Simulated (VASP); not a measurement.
# Pt (Fm-3m) in VASP: notebook

Pt is run at these levels: PBEsol; tasks: single point, relaxation of cell and atoms.

Everything below comes from runs of VASP 6.6.1. Logs are shortened: lines on timing, memory, paths and dates and some standing lists are left out, and cuts for length are marked.

### 1 The cell of the first run

Symmetry: Fm-3m, No. 225, cubic system. Conventional cell: a = 3.487 Å, b = 3.487 Å, c = 3.487 Å, α = 90.00°, β = 90.00°, γ = 90.00°. Pt (site symmetry m-3m) has 12 Pt at 2.47 Å within 3.3 Å.

### 2 Single point, PBEsol

Contents of INCAR:

```
PREC     = Accurate       # precision mode
ENCUT    = 500            # plane-wave cutoff, eV
EDIFF    = 1E-6           # SCF threshold, eV
ISMEAR   = -1             # smearing method
SIGMA    = 0.1            # smearing width, eV
LREAL    = F              # projectors in reciprocal space
LASPH    = T              # aspherical terms in the spheres
NELM     = 120            # most SCF steps
ALGO     = Normal         # electronic algorithm
ISIF     = 2              # what is computed and relaxed
LWAVE    = F              # write WAVECAR
LCHARG   = F              # write CHGCAR
GGA      = PS             # functional
NBANDS   = 11             # bands
GGA_COMPAT= F
```

Contents of KPOINTS:

```
Automatic mesh
0
Gamma
  19 19 19
```

Contents of POSCAR:

```
Pt
1.0
    0.0000000000      1.7432735296      1.7432735296
    1.7432735296      0.0000000000      1.7432735296
    1.7432735296      1.7432735296      0.0000000000
Pt
1
Direct
    0.0000000000      0.0000000000      0.0000000000
```

Potentials or basis: VASP PAW PBE potentials, release 64 (Pt).

Launch:

```
$ cat potpaw_PBE.64/Pt/POTCAR > POTCAR
$ mpirun -np 1 vasp_std > vasp.out
```

OUTCAR:

```text
PREC = Accurate
   ENCUT = 500
   EDIFF = 1E-6
   ISMEAR = -1
   LREAL = F
   LASPH = T
   NELM = 120
   ISIF = 2
   GGA = PS

 ion  position               nearest neighbor table
   1  0.000  0.000  0.000-

  LATTYP: Found a face centered cubic cell.
 ALAT       =     3.4865470592

  Lattice vectors:

 A1 = (   0.0000000000,   1.7432735296,   1.7432735296)
 A2 = (   1.7432735296,   0.0000000000,   1.7432735296)
 A3 = (   1.7432735296,   1.7432735296,   0.0000000000)

Analysis of symmetry for initial positions (statically):
=====================================================================
 Subroutine PRICEL returns:
 Original cell was already a primitive cell.

 Routine SETGRP: Setting up the symmetry group for a
 face centered cubic supercell.

 Subroutine GETGRP returns: Found 48 space group operations
 (whereof 48 operations were pure point group operations)
 out of a pool of 48 trial point group operations.

The static configuration has the point symmetry O_h .

Analysis of symmetry for dynamics (positions and initial velocities):
=====================================================================
 Subroutine PRICEL returns:
 Original cell was already a primitive cell.

 Routine SETGRP: Setting up the symmetry group for a
 face centered cubic supercell.

 Subroutine GETGRP returns: Found 48 space group operations
 (whereof 48 operations were pure point group operations)
 out of a pool of 48 trial point group operations.

The dynamic configuration has the point symmetry O_h .

 Subroutine INISYM returns: Found 48 space group operations
 (whereof 48 operations are pure point group operations),
 and found     1 'primitive' translations

----------------------------------------------------------------------------------------

                                     Primitive cell

  volume of cell :      10.5956

  direct lattice vectors                    reciprocal lattice vectors
     0.000000000  1.743273530  1.743273530    -0.286816722  0.286816722  0.286816722
     1.743273530  0.000000000  1.743273530     0.286816722 -0.286816722  0.286816722
     1.743273530  1.743273530  0.000000000     0.286816722  0.286816722 -0.286816722

  length of vectors
     2.465361068  2.465361068  2.465361068     0.496781136  0.496781136  0.496781136

  position of ions in fractional coordinates (direct lattice)
     0.000000000  0.000000000  0.000000000

  ion indices of the primitive-cell ions
   primitive index   ion index
                 1           1

----------------------------------------------------------------------------------------

 KPOINTS: Automatic mesh

Automatic generation of k-mesh.
 Grid dimensions read from file:
 generate k-points for:   19   19   19

 Generating k-lattice:

  Cartesian coordinates                     Fractional coordinates (reciprocal lattice)
    -0.015095617  0.015095617  0.015095617     0.052631579  0.000000000  0.000000000
     0.015095617 -0.015095617  0.015095617     0.000000000  0.052631579  0.000000000
     0.015095617  0.015095617 -0.015095617     0.000000000  0.000000000  0.052631579

  Length of vectors
     0.026146376  0.026146376  0.026146376

  Shift w.r.t. Gamma in fractional coordinates (k-lattice)
     0.000000000  0.000000000  0.000000000

 Subroutine IBZKPT returns following result:
 ===========================================

 Found    220 irreducible k-points:

 Following reciprocal coordinates:
            Coordinates               Weight
  0.000000  0.000000  0.000000      1.000000
  0.052632  0.000000  0.000000      8.000000
  0.105263  0.000000  0.000000      8.000000
  0.157895  0.000000  0.000000      8.000000
  0.210526  0.000000  0.000000      8.000000
  0.263158  0.000000  0.000000      8.000000
[... 16 lines left out ...]
 -0.315789  0.052632  0.000000     24.000000
 -0.263158  0.052632  0.000000     24.000000
 [... further k-points ...]
   k-points           NKPTS =    220   k-points in BZ     NKDIM =    220   number of bands    NBANDS=     11
   number of dos      NEDOS =    301   number of ions     NIONS =      1
   total plane-waves  NPLWV =   5832
   dimension x,y,z NGX =    18 NGY =   18 NGZ =   18
   dimension x,y,z NGXF=    36 NGYF=   36 NGZF=   36
   ions per type =               1
   NGX,Y,Z   is equivalent  to a cutoff of  12.14, 12.14, 12.14 a.u.
   NGXF,Y,Z  is equivalent  to a cutoff of  24.28, 24.28, 24.28 a.u.
 SYSTEM =  unknown system
   PREC   = accura    normal or accurate (medium, high low for compatibility)
   ISTART =      0    job   : 0-new  1-cont  2-samecut
   ICHARG =      2    charge: 1-file 2-atom 10-const
   ISPIN  =      1    spin polarized calculation?
   LNONCOLLINEAR =      F non collinear calculations
   LSORBIT =      F    spin-orbit coupling
   LASPH  =      T    aspherical Exc in radial PAW
   ENCUT  =  500.0 eV  36.75 Ry    6.06 a.u.   4.49  4.49  4.49*2*pi/ulx,y,z
   NELM   =    120;   NELMIN=  2; NELMDL= -5     # of ELM steps
   EDIFF  = 0.1E-05   stopping-criterion for ELM
   LREAL  =      F    real-space projection
   EDIFFG = 0.1E-04   stopping-criterion for IOM
   NSW    =      0    number of steps for IOM
   IBRION =     -1    ionic relax: 0-MD 1-quasi-New 2-CG
   NFREE  =      0    steps in history (QN), initial steepest desc. (CG)
   ISIF   =      2    stress and relaxation
   ISYM   =      2    0-nonsym 1-usesym 2-fastsym
   POTIM  = 0.5000    time-step for ionic-motion
   TEBEG  =    0.0;   TEEND  =   0.0 temperature during run
   PSTRESS=    0.0 pullay stress
   NELECT =      10.0000    total number of electrons
   NUPDOWN=      -1.0000    fix difference up-down
   EMIN   =  10.00;   EMAX   =-10.00  energy-range for DOS
   EFERMI =   0.00;   METHOD = LEGACY
   ISMEAR =    -1;   SIGMA  =   0.10  broadening in eV -4-tet -1-fermi 0-gaus
   EFERMI_NEDOS =   21; number of points for ismear=-14 and -15
   IALGO  =     38    algorithm
   IMIX   =      4    mixing-type and parameters
     AMIX     =   0.40;   BMIX     =  1.00
     AMIX_MAG =   1.60;   BMIX_MAG =  1.00
  volume/ion in A,a.u.               =      10.60        71.50
  Fermi-wavevector in a.u.,A,eV,Ry     =   1.605829  3.034577 35.085164  2.578687
  Thomas-Fermi vector in A             =   2.702113
   LORBIT       =      0    0 simple, 1 ext, 2 COOP (PROOUT), +10 PAW based schemes
   GGA     = PS    functional components
   LHFCALC =     F    Hartree Fock is set to
   AEXX    =    0.0000 exact exchange contribution
   IVDW    =     0    specifies the selected vdW correction
   LEPSILON=     F    determine dielectric tensor
   LRPA    =     F    only Hartree local field effects (RPA)
 non-spin polarized calculation
  energy-cutoff  :      500.00
  volume of cell :       10.60
 maximum number of plane-waves:       283
 NGX is ok and might be reduce to    18

 number of electron      10.0000000 magnetization

 number of electron       9.9999999 magnetization

 Free energy of the ion-electron system (eV)
  ---------------------------------------------------
  ext. energy  EPLUGINS =         0.00000000
  ---------------------------------------------------
  free energy    TOTEN  =        -4.54056561 eV

  energy without entropy =       -4.50828731  energy(sigma->0) =       -4.52442646

 E-fermi :  19.3983     XC(G=0): -15.7877

 val. band max:       19.3937270305   @ k =  -0.4737   0.1579   0.0526
 cond. band min:      19.4203035329   @ k =  -0.4211   0.3158   0.0526
 fundamental gap:      0.0265765023
 Fermi energy:        19.3982726802

 k-point     1 :       0.0000    0.0000    0.0000
  band No.  band energies     occupation
      1       4.4760      2.00000
      2      12.6934      2.00000
      3      12.6934      2.00000
      4      12.6934      2.00000
      5      16.5346      2.00000
      6      16.5346      2.00000
      7      32.0497      0.00000
      8      39.1989      0.00000
      9      39.1989      0.00000
     10      39.1989      0.00000
     11      45.9149      0.00000

 k-point     2 :       0.0526    0.0000    0.0000
  band No.  band energies     occupation
      1       4.6402      2.00000
      2      12.5959      2.00000
      3      12.7678      2.00000
      4      12.7678      2.00000
      5      16.4765      2.00000
      6      16.4765      2.00000
      7      32.3564      0.00000
      8      38.5195      0.00000
      9      39.4915      0.00000
     10      39.4915      0.00000
     11      46.8143      0.00000

 k-point     3 :       0.1053    0.0000    0.0000
  band No.  band energies     occupation
      1       5.1122      2.00000
      2      12.3487      2.00000
      3      12.9657      2.00000
      4      12.9657      2.00000
      5      16.3418      2.00000
      6      16.3418      2.00000
      7      33.2032      0.00000
      8      37.1330      0.00000
      9      40.3468      0.00000
     10      40.3468      0.00000
     11      48.7310      0.00000

 k-point     4 :       0.1579    0.0000    0.0000
  band No.  band energies     occupation
      1       5.8197      2.00000
      2      12.0797      2.00000
      3      13.2013      2.00000
      4      13.2013      2.00000
      5      16.2523      2.00000
      6      16.2523      2.00000
      7      34.1824      0.00000
      8      35.9367      0.00000
      9      41.7065      0.00000
     10      41.7065      0.00000
     11      49.3155      0.00000
[... 239 lines left out ...]
 k-point    22 :      -0.3684    0.0526    0.0000
  band No.  band energies     occupation
      1       7.6321      2.00000
      2      12.6493      2.00000
      3      12.8278      2.00000
      4      14.8975      2.00000
      5      18.2222      1.99998
      6      19.4676      0.66683
      7      30.2940      0.00000
      8      33.9411      0.00000
      9      41.3991      0.00000
     10      42.9939      0.00000
     11      48.8247      0.00000

 k-point    23 :      -0.3158    0.0526    0.0000
  band No.  band energies     occupation
      1       7.6727      2.00000
      2      12.8830      2.00000
      3      13.0505      2.00000
      4      13.5322      2.00000
      5      17.3423      2.00000
      6      18.6402      1.99898
      7      31.3295      0.00000
      8      35.8181      0.00000
      9      42.9254      0.00000
     10      45.2394      0.00000
     11      46.4059      0.00000

 k-point    24 :      -0.2632    0.0526    0.0000
  band No.  band energies     occupation
      1       7.5086      2.00000
      2      12.3892      2.00000
      3      13.1885      2.00000
      4      13.2911      2.00000
      5      16.5248      2.00000
      6      17.8041      2.00000
      7      32.3893      0.00000
      8      37.1998      0.00000
      9      44.2818      0.00000
     10      44.6808      0.00000
     11      47.0186      0.00000

 [... further k-points ...]

------------------------ aborting loop because EDIFF is reached ----------------------------------------

  FORCE on cell =-STRESS in cart. coord.  units (eV):
  Direction    XX          YY          ZZ          XY          YZ          ZX
  --------------------------------------------------------------------------------------
  -------------------------------------------------------------------------------------
  Total       16.7086442     16.7086442     16.7086442      0.0000000      0.0000000     -0.0000000
  in kB     2526.5342489   2526.5342489   2526.5342489      0.0000000      0.0000000     -0.0000000
  external PRESSURE =    2526.5342489 kB  Pullay stress =       0.0000000 kB

 VOLUME and BASIS-vectors are now :
 -----------------------------------------------------------------------------
  energy-cutoff  :      500.00
  volume of cell :       10.60
      direct lattice vectors                 reciprocal lattice vectors
     0.000000000  1.743273530  1.743273530    -0.286816722  0.286816722  0.286816722
     1.743273530  0.000000000  1.743273530     0.286816722 -0.286816722  0.286816722
     1.743273530  1.743273530  0.000000000     0.286816722  0.286816722 -0.286816722

 POSITION                                       TOTAL-FORCE (eV/Angst)
 -----------------------------------------------------------------------------------
      0.00000      0.00000      0.00000         0.000000     -0.000000     -0.000000
 -----------------------------------------------------------------------------------
    total drift:                                0.000000     -0.000000     -0.000000

  FREE ENERGIE OF THE ION-ELECTRON SYSTEM (eV)
  ---------------------------------------------------
  free  energy   TOTEN  =        -4.5405656136 eV

  energy  without entropy=       -4.5082873090  energy(sigma->0) =       -4.52442646
```

Run time: 32 s. Hardware: 1 thread of Intel Xeon 8481C, shared host; peak memory 0.14 GiB.

Results:

- Free energy: -4.5406 eV
- Pressure: 252.7 GPa
- Band gap on the k mesh: zero (bands 5 and 6 overlap by 4.09 eV)

Caveat: the cell stands under pressure; the PAW data sets were made with another functional, which shifts forces and pressure a little; spin-orbit coupling is left out, which moves the levels of the heavy elements.

### 3 Relaxation of cell and atoms, PBEsol, target pressure 250 GPa, at which the enthalpy is minimised

This run uses another cell than the first one, of 10.57 Å³/atom.

Contents of INCAR:

```
PREC = Accurate
ENCUT = 500
EDIFF = 1E-7
ISMEAR = -1
SIGMA = 0.1
LREAL = False
LASPH = True
NELM = 120
ALGO = Normal
ISIF = 3
LWAVE = False
LCHARG = False
GGA = PS
IBRION = 2
NSW = 60
EDIFFG = -0.005
PSTRESS = 2500.0
GGA_COMPAT = False
NELMIN = 4
```

KPOINTS is that of step 2.

Contents of POSCAR:

```
Pt
1.0
    0.0000000000      1.7417944395      1.7417944395
    1.7417944395      0.0000000000      1.7417944395
    1.7417944395      1.7417944395      0.0000000000
Pt
1
Direct
    0.0000000000      0.0000000000      0.0000000000
```

Potentials or basis: VASP PAW PBE potentials, release 64 (Pt).

Launch:

```
$ cat potpaw_PBE.64/Pt/POTCAR > POTCAR
$ mpirun -np 1 vasp_std > vasp.out
```

Run time: 34 s. Hardware: 1 thread of Intel Xeon (Emerald Rapids), shared host; peak memory 0.15 GiB.

It converged, with:

* Free energy: -4.5733 eV
* Relaxed volume: 10.62 Å³/atom
* Relaxed cell: a = 2.467 Å, b = 2.467 Å, c = 2.467 Å, α = 60.00°, β = 60.00°, γ = 60.00°
* Space group after relaxing (to 0.1 Å): Fm-3m (No. 225)
* Energy change on relaxing (the run minimises the enthalpy): -75.6 meV/atom
* Ionic steps: 4
* Pressure after relaxing: 250.0 GPa
* Band gap on the k mesh: zero (bands 5 and 6 overlap by 4.08 eV)

Step by step:
| step | energy change (eV) | largest force (eV/Å) | pressure (GPa) | volume (Å³) |
| --- | --- | --- | --- | --- |
| 1 | 0.0000 | 0.0000 | 256.14 | 10.57 |
| 2 | -0.8624 | 0.0000 | 184.46 | 11.20 |
| 3 | -0.0776 | 0.0000 | 249.83 | 10.62 |
| 4 | -0.0756 | 0.0000 | 249.99 | 10.62 |

Final structure:
```cif
data_structure
_symmetry_space_group_name_H-M 'P 1'
_symmetry_Int_Tables_number 1
_cell_length_a 2.4670
_cell_length_b 2.4670
_cell_length_c 2.4670
_cell_angle_alpha 60.000
_cell_angle_beta 60.000
_cell_angle_gamma 60.000
_cell_volume 10.62
loop_
_atom_site_label
_atom_site_type_symbol
_atom_site_fract_x
_atom_site_fract_y
_atom_site_fract_z
_atom_site_occupancy
Pt1 Pt 0.00000 0.00000 0.00000 1
```

Levels at points of the mesh, in eV from the Fermi level:
```tsv
k point	band 3	band 4	band 5	band 6	band 7	band 8
(0.00, 0.00, 0.00)	-6.68	-6.68	-2.85	-2.85	12.67	19.80
```

Caveat: the cell is relaxed towards a set pressure, so the run minimises the enthalpy, not the energy; the PAW data sets were made with another functional, which shifts forces and pressure a little; spin-orbit coupling is left out, which moves the levels of the heavy elements.

(Part 1 of 2 ends here.)

The gap in the log of VASP goes by the Fermi energy; the results here count the filled bands.